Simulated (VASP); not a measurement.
Write the native input for VASP 6.6.1 that does the following.

```yaml
Task: single point
Functional: PBEsol
Potentials_or_basis: VASP PAW PBE potentials, release 64 (Fe, Si)
Cutoff: 520 eV
k_mesh: 11 × 11 × 11
Occupations: fermi-dirac, width 0.05 eV
Spin: collinear spin, ferromagnetic start
Starting_moments: "[3.0, 3.0, 3.0, 3.0, 0.0] μB"
Dipole_correction: no
Further_INCAR_settings: ALGO = Normal; EDIFF = 1e-06; NBANDS = 30
```

The structure of Fe4Si lies in POSCAR:

```
Fe4Si
1.0
    0.0000000000      1.9862185899      9.2730961440
    1.4908360172      0.0000000000      9.2730961440
    1.4908360172      1.9862185899      0.0000000000
Fe Si
4 1
Direct
    0.5940690000      0.5940690000      0.4059310000
    0.1979710000      0.1979710000      0.8020290000
    0.8020290000      0.8020290000      0.1979710000
    0.4059310000      0.4059310000      0.5940690000
    0.0000000000      0.0000000000      0.0000000000
```

The input as run:

INCAR

```
PREC = Accurate
ENCUT = 520
EDIFF = 1E-6
ISMEAR = -1
SIGMA = 0.05
LREAL = False
LASPH = True
NELM = 150
ALGO = Normal
ISIF = 2
LWAVE = False
LCHARG = False
ISPIN = 2
MAGMOM = 3 3 3 3 0
LORBIT = 11
LMAXMIX = 4
GGA = PS
NBANDS = 30
```

KPOINTS

```
regular mesh
0
Gamma
  11 11 11
```

Potentials or basis: VASP PAW PBE potentials, release 64 (Fe, Si).

Run with:

```bash
$ cat potpaw_PBE.64/Fe/POTCAR potpaw_PBE.64/Si/POTCAR > POTCAR
$ mpirun -np 1 vasp_std > vasp.out
```

Results of the run:

```yaml
Pressure: 2.2 GPa
Largest_force: 0.211 eV/Å
Net_moment: 8.34 μB per cell
Site_moments: Fe +1.75, +2.44 (each value once); Si -0.05 μB
Valence_electrons_inside_the_program's_atomic_spheres: Fe 7.50, 7.26 (each value once); Si 1.68
```

Caveat: the PAW data sets were made with another functional, which shifts forces and pressure a little.

Run time: 45 min on 1 thread of Oxide Virtual Turin-like Processor, with other jobs on the host, peak memory 0.67 GiB.
